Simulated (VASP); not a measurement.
MgO: single point with PBE

Slab: MgO, a slab with vacuum.

```
Mg O
1.0
     3.00520    0.00000    0.00000
     0.00000    3.00520    0.00000
     0.00000    0.00000   14.25000
Mg O
3 3
Direct
  0.01198 0.98240 0.34733
  0.50494 0.49825 0.50228
  0.00856 0.02193 0.64885
  0.47350 0.48905 0.35366
  0.99521 0.02100 0.49802
  0.50580 0.48737 0.64986
```

```
Program                : VASP 6.6.1
Task                   : single point
Functional             : PBE
Potentials or basis    : VASP PAW PBE potentials, release 64 (Mg, O)
Cutoff                 : 520 eV
k mesh                 : 3 × 3 × 1, shifted
Occupations            : fermi-dirac, width 0.1 eV
Spin                   : no spin polarisation
Dipole correction      : no
Further INCAR settings : ALGO = Normal; EDIFF = 1e-06; NBANDS = 21; NELMDL = -8
```

```yaml
Largest_force: 1.329 eV/Å
Band_gap_on_the_k_mesh: 4.06 eV, direct
```

Forces in eV/Å, atoms in the order of the input:
```
Mg  -0.516  0.195  1.134
Mg  -0.143  0.260 -0.558
Mg  -0.077 -0.494 -0.466
O    0.624  0.055 -1.173
O    0.119 -0.580  0.560
O   -0.007  0.564  0.503
```

Levels at points of the mesh, in eV from the valence-band top:
```tsv
k point	band 8	band 9	band 10	band 11	band 12	band 13	band 14	band 15	band 16	band 17
(0.50, 0.50, 0.00)	-1.49	-1.46	-1.14	-0.80	-0.53	7.92	8.21	9.68	9.69	10.21
```

Wall time 13 s on 1 thread of Intel(R) Xeon(R) 6975P-C (Granite Rapids), on a shared host, peak memory 0.23 GiB.

Caveat: the k points lie up to 0.70 Å⁻¹ apart.
